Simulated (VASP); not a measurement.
# Sn (Fd-3m) in VASP: single point with PBEsol

Aim: the single point of Sn with PBEsol.

All numbers are computed with VASP 6.6.1; they aren't measurements. Logs are shortened: lines on timing, memory, paths and dates and some standing lists are left out, and cuts for length are marked.

## Step 1: The cell of the first run

The structure is cubic, space group Fd-3m (No. 227). The conventional cell has a = 6.489 Å, b = 6.489 Å, c = 6.489 Å, α = 90.00°, β = 90.00°, γ = 90.00°. Sn (site symmetry -43m) has 4 Sn at 2.81 Å within 3.7 Å.

This isn't the form of Sn at room conditions, which is tetragonal (white tin).

## Step 2: Single point, PBEsol

Input file INCAR:

```
SYSTEM = Sn
PREC = Accurate ; ENCUT = 500
EDIFF = 1E-6 ; ISMEAR = 0
SIGMA = 0.01 ; LREAL = .FALSE.
LASPH = .TRUE. ; NELM = 120
ALGO = Normal ; ISIF = 2
LWAVE = .FALSE. ; LCHARG = .FALSE.
GGA = PS ; NBANDS = 21
GGA_COMPAT = .FALSE.
```

Input file KPOINTS:

```
Automatic mesh
0
G
  10 10 10
  0 0 0
```

Input file POSCAR:

```
Sn
1.0
    0.0000000000      3.2445000000      3.2445000000
    3.2445000000      0.0000000000      3.2445000000
    3.2445000000      3.2445000000      0.0000000000
Sn
2
Direct
    0.0000000000      0.0000000000      0.0000000000
    0.2500000000      0.2500000000      0.2500000000
```

Potentials or basis: VASP PAW PBE potentials, release 64 (Sn_d).

Run with:

```bash
$ cat potpaw_PBE.64/Sn_d/POTCAR > POTCAR
$ mpirun -np 1 vasp_std > vasp.out
```

OUTCAR:

```text
SYSTEM = Sn
   PREC = Accurate
   ENCUT = 500
   EDIFF = 1E-6
   ISMEAR = 0
   LREAL = .FALSE.
   LASPH = .TRUE.
   NELM = 120
   ISIF = 2
   GGA = PS

 ion  position               nearest neighbor table
   1  0.000  0.000  0.000-   2 2.81   2 2.81   2 2.81   2 2.81
   2  0.250  0.250  0.250-   1 2.81   1 2.81   1 2.81   1 2.81

  LATTYP: Found a face centered cubic cell.
 ALAT       =     6.4890000000

  Lattice vectors:

 A1 = (   0.0000000000,   3.2445000000,   3.2445000000)
 A2 = (   3.2445000000,   0.0000000000,   3.2445000000)
 A3 = (   3.2445000000,   3.2445000000,   0.0000000000)

Analysis of symmetry for initial positions (statically):
=====================================================================
 Subroutine PRICEL returns:
 Original cell was already a primitive cell.

 Routine SETGRP: Setting up the symmetry group for a
 face centered cubic supercell.

 Subroutine GETGRP returns: Found 48 space group operations
 (whereof 24 operations were pure point group operations)
 out of a pool of 48 trial point group operations.

The static configuration has the point symmetry T_d .
 The point group associated with its full space group is O_h .

Analysis of symmetry for dynamics (positions and initial velocities):
=====================================================================
 Subroutine PRICEL returns:
 Original cell was already a primitive cell.

 Routine SETGRP: Setting up the symmetry group for a
 face centered cubic supercell.

 Subroutine GETGRP returns: Found 48 space group operations
 (whereof 24 operations were pure point group operations)
 out of a pool of 48 trial point group operations.

The dynamic configuration has the point symmetry T_d .
 The point group associated with its full space group is O_h .

 Subroutine INISYM returns: Found 48 space group operations
 (whereof 24 operations are pure point group operations),
 and found     1 'primitive' translations

----------------------------------------------------------------------------------------

                                     Primitive cell

  volume of cell :      68.3083

  direct lattice vectors                    reciprocal lattice vectors
     0.000000000  3.244500000  3.244500000    -0.154106950  0.154106950  0.154106950
     3.244500000  0.000000000  3.244500000     0.154106950 -0.154106950  0.154106950
     3.244500000  3.244500000  0.000000000     0.154106950  0.154106950 -0.154106950

  length of vectors
     4.588415903  4.588415903  4.588415903     0.266921068  0.266921068  0.266921068

  position of ions in fractional coordinates (direct lattice)
     0.000000000  0.000000000  0.000000000
     0.250000000  0.250000000  0.250000000

  ion indices of the primitive-cell ions
   primitive index   ion index
                 1           1
                 2           2

----------------------------------------------------------------------------------------

 KPOINTS: Automatic mesh

Automatic generation of k-mesh.
 Grid dimensions read from file:
 generate k-points for:   10   10   10

 Generating k-lattice:

  Cartesian coordinates                     Fractional coordinates (reciprocal lattice)
    -0.015410695  0.015410695  0.015410695     0.100000000  0.000000000  0.000000000
     0.015410695 -0.015410695  0.015410695     0.000000000  0.100000000  0.000000000
     0.015410695  0.015410695 -0.015410695     0.000000000  0.000000000  0.100000000

  Length of vectors
     0.026692107  0.026692107  0.026692107

  Shift w.r.t. Gamma in fractional coordinates (k-lattice)
     0.000000000  0.000000000  0.000000000

 Subroutine IBZKPT returns following result:
 ===========================================

 Found     47 irreducible k-points:

 Following reciprocal coordinates:
            Coordinates               Weight
  0.000000  0.000000  0.000000      1.000000
  0.100000  0.000000  0.000000      8.000000
  0.200000  0.000000  0.000000      8.000000
  0.300000  0.000000  0.000000      8.000000
  0.400000  0.000000  0.000000      8.000000
  0.500000  0.000000  0.000000      4.000000
[... 16 lines left out ...]
  0.300000  0.300000  0.000000      6.000000
  0.400000  0.300000  0.000000     24.000000
 [... further k-points ...]
   k-points           NKPTS =     47   k-points in BZ     NKDIM =     47   number of bands    NBANDS=     21
   number of dos      NEDOS =    301   number of ions     NIONS =      2
   total plane-waves  NPLWV =  46656
   dimension x,y,z NGX =    36 NGY =   36 NGZ =   36
   dimension x,y,z NGXF=    72 NGYF=   72 NGZF=   72
   ions per type =               2
   NGX,Y,Z   is equivalent  to a cutoff of  13.04, 13.04, 13.04 a.u.
   NGXF,Y,Z  is equivalent  to a cutoff of  26.09, 26.09, 26.09 a.u.
 SYSTEM =  Sn
   PREC   = accura    normal or accurate (medium, high low for compatibility)
   ISTART =      0    job   : 0-new  1-cont  2-samecut
   ICHARG =      2    charge: 1-file 2-atom 10-const
   ISPIN  =      1    spin polarized calculation?
   LNONCOLLINEAR =      F non collinear calculations
   LSORBIT =      F    spin-orbit coupling
   LASPH  =      T    aspherical Exc in radial PAW
   ENCUT  =  500.0 eV  36.75 Ry    6.06 a.u.   8.37  8.37  8.37*2*pi/ulx,y,z
   NELM   =    120;   NELMIN=  2; NELMDL= -5     # of ELM steps
   EDIFF  = 0.1E-05   stopping-criterion for ELM
   LREAL  =      F    real-space projection
   EDIFFG = 0.1E-04   stopping-criterion for IOM
   NSW    =      0    number of steps for IOM
   IBRION =     -1    ionic relax: 0-MD 1-quasi-New 2-CG
   NFREE  =      0    steps in history (QN), initial steepest desc. (CG)
   ISIF   =      2    stress and relaxation
   ISYM   =      2    0-nonsym 1-usesym 2-fastsym
   POTIM  = 0.5000    time-step for ionic-motion
   TEBEG  =    0.0;   TEEND  =   0.0 temperature during run
   PSTRESS=    0.0 pullay stress
   NELECT =      28.0000    total number of electrons
   NUPDOWN=      -1.0000    fix difference up-down
   EMIN   =  10.00;   EMAX   =-10.00  energy-range for DOS
   EFERMI =   0.00;   METHOD = LEGACY
   ISMEAR =     0;   SIGMA  =   0.01  broadening in eV -4-tet -1-fermi 0-gaus
   EFERMI_NEDOS =   21; number of points for ismear=-14 and -15
   IALGO  =     38    algorithm
   IMIX   =      4    mixing-type and parameters
     AMIX     =   0.40;   BMIX     =  1.00
     AMIX_MAG =   1.60;   BMIX_MAG =  1.00
  volume/ion in A,a.u.               =      34.15       230.48
  Fermi-wavevector in a.u.,A,eV,Ry     =   1.216101  2.298098 20.121686  1.478902
  Thomas-Fermi vector in A             =   2.351466
   LORBIT       =      0    0 simple, 1 ext, 2 COOP (PROOUT), +10 PAW based schemes
   GGA     = PS    functional components
   LHFCALC =     F    Hartree Fock is set to
   AEXX    =    0.0000 exact exchange contribution
   IVDW    =     0    specifies the selected vdW correction
   LEPSILON=     F    determine dielectric tensor
   LRPA    =     F    only Hartree local field effects (RPA)
 non-spin polarized calculation
 Gauss-broadening in eV      SIGMA  =   0.01
  energy-cutoff  :      500.00
  volume of cell :       68.31
 maximum number of plane-waves:      1759
 NGX is ok and might be reduce to    36

 number of electron      28.0000002 magnetization

 Free energy of the ion-electron system (eV)
  ---------------------------------------------------
  ext. energy  EPLUGINS =         0.00000000
  ---------------------------------------------------
  free energy    TOTEN  =        -8.45781290 eV

  energy without entropy =       -8.45779033  energy(sigma->0) =       -8.45780162

 E-fermi :   5.4305     XC(G=0):  -9.0660

 val. band max:        5.3828184098   @ k =   0.1000   0.0000   0.0000
 cond. band min:       5.4305149141   @ k =   0.5000   0.0000   0.0000
 fundamental gap:      0.0476965044
 Fermi energy:         5.4305149140

 k-point     1 :       0.0000    0.0000    0.0000
  band No.  band energies     occupation
      1     -16.1073      2.00000
      2     -16.1073      2.00000
      3     -16.1073      2.00000
      4     -16.0468      2.00000
      5     -16.0468      2.00000
      6     -15.7349      2.00000
[... 13 lines left out ...]
     20      13.4636      0.00000
     21      13.4636      0.00000

 k-point     2 :       0.1000    0.0000    0.0000
  band No.  band energies     occupation
      1     -16.1149      2.00000
      2     -16.1149      2.00000
      3     -16.1048      2.00000
      4     -16.0363      2.00000
      5     -16.0363      2.00000
      6     -15.7519      2.00000
[... 13 lines left out ...]
     20      12.7042      0.00000
     21      12.7042      0.00000

 k-point     3 :       0.2000    0.0000    0.0000
  band No.  band energies     occupation
      1     -16.1277      2.00000
      2     -16.1277      2.00000
      3     -16.0983      2.00000
      4     -16.0163      2.00000
      5     -16.0163      2.00000
      6     -15.7712      2.00000
[... 13 lines left out ...]
     20      12.2984      0.00000
     21      12.2984      0.00000

 k-point     4 :       0.3000    0.0000    0.0000
  band No.  band energies     occupation
      1     -16.1372      2.00000
      2     -16.1372      2.00000
      3     -16.0899      2.00000
      4     -15.9989      2.00000
      5     -15.9989      2.00000
      6     -15.7855      2.00000
[... 13 lines left out ...]
     20      12.5557      0.00000
     21      12.5557      0.00000

 k-point     5 :       0.4000    0.0000    0.0000
  band No.  band energies     occupation
      1     -16.1422      2.00000
      2     -16.1422      2.00000
      3     -16.0829      2.00000
      4     -15.9888      2.00000
      5     -15.9888      2.00000
      6     -15.7930      2.00000
[... 13 lines left out ...]
     20      13.4254      0.00000
     21      13.4254      0.00000
[... 382 lines left out ...]
     20      12.9418      0.00000
     21      14.3636      0.00000

 k-point    22 :      -0.2000    0.2000    0.0000
  band No.  band energies     occupation
      1     -16.1502      2.00000
      2     -16.1487      2.00000
      3     -16.0669      2.00000
      4     -16.0001      2.00000
      5     -15.9689      2.00000
      6     -15.8202      2.00000
[... 13 lines left out ...]
     20      13.1952      0.00000
     21      13.7570      0.00000

 k-point    23 :       0.3000    0.3000    0.0000
  band No.  band energies     occupation
      1     -16.1428      2.00000
      2     -16.1428      2.00000
      3     -16.1013      2.00000
      4     -15.9793      2.00000
      5     -15.9207      2.00000
      6     -15.8983      2.00000
[... 13 lines left out ...]
     20      14.2401      0.00000
     21      14.4660      0.00000

 k-point    24 :       0.4000    0.3000    0.0000
  band No.  band energies     occupation
      1     -16.1568      2.00000
      2     -16.1497      2.00000
      3     -16.0777      2.00000
      4     -15.9577      2.00000
      5     -15.9243      2.00000
      6     -15.8957      2.00000
[... 13 lines left out ...]
     20      14.6981      0.00000
     21      14.9260      0.00000

 [... further k-points ...]

------------------------ aborting loop because EDIFF is reached ----------------------------------------

  FORCE on cell =-STRESS in cart. coord.  units (eV):
  Direction    XX          YY          ZZ          XY          YZ          ZX
  --------------------------------------------------------------------------------------
  -------------------------------------------------------------------------------------
  Total        0.4004058      0.4004058      0.4004058      0.0000000      0.0000000     -0.0000000
  in kB        9.3915583      9.3915583      9.3915583      0.0000000      0.0000000     -0.0000000
  external PRESSURE =       9.3915583 kB  Pullay stress =       0.0000000 kB

 VOLUME and BASIS-vectors are now :
 -----------------------------------------------------------------------------
  energy-cutoff  :      500.00
  volume of cell :       68.31
      direct lattice vectors                 reciprocal lattice vectors
     0.000000000  3.244500000  3.244500000    -0.154106950  0.154106950  0.154106950
     3.244500000  0.000000000  3.244500000     0.154106950 -0.154106950  0.154106950
     3.244500000  3.244500000  0.000000000     0.154106950  0.154106950 -0.154106950

 POSITION                                       TOTAL-FORCE (eV/Angst)
 -----------------------------------------------------------------------------------
      0.00000      0.00000      0.00000        -0.000000     -0.000000      0.000000
      1.62225      1.62225      1.62225         0.000000      0.000000     -0.000000
 -----------------------------------------------------------------------------------
    total drift:                                0.000000      0.000000      0.000000

  FREE ENERGIE OF THE ION-ELECTRON SYSTEM (eV)
  ---------------------------------------------------
  free  energy   TOTEN  =        -8.4578128996 eV

  energy  without entropy=       -8.4577903320  energy(sigma->0) =       -8.45780162
```

Run time: 64 s. Hardware: 1 thread of Intel Xeon 8481C, shared host; peak memory 0.22 GiB.

Results:

- Free energy: -8.4578 eV
- Pressure: 0.9 GPa
- Band gap on the k mesh: zero (bands 14 and 15 overlap by 0.15 eV)

Caveat: the PAW data sets were made with another functional, which shifts forces and pressure a little; spin-orbit coupling is left out, which moves the levels of the heavy elements.

The gap in the log of VASP goes by the Fermi energy; the results here count the filled bands.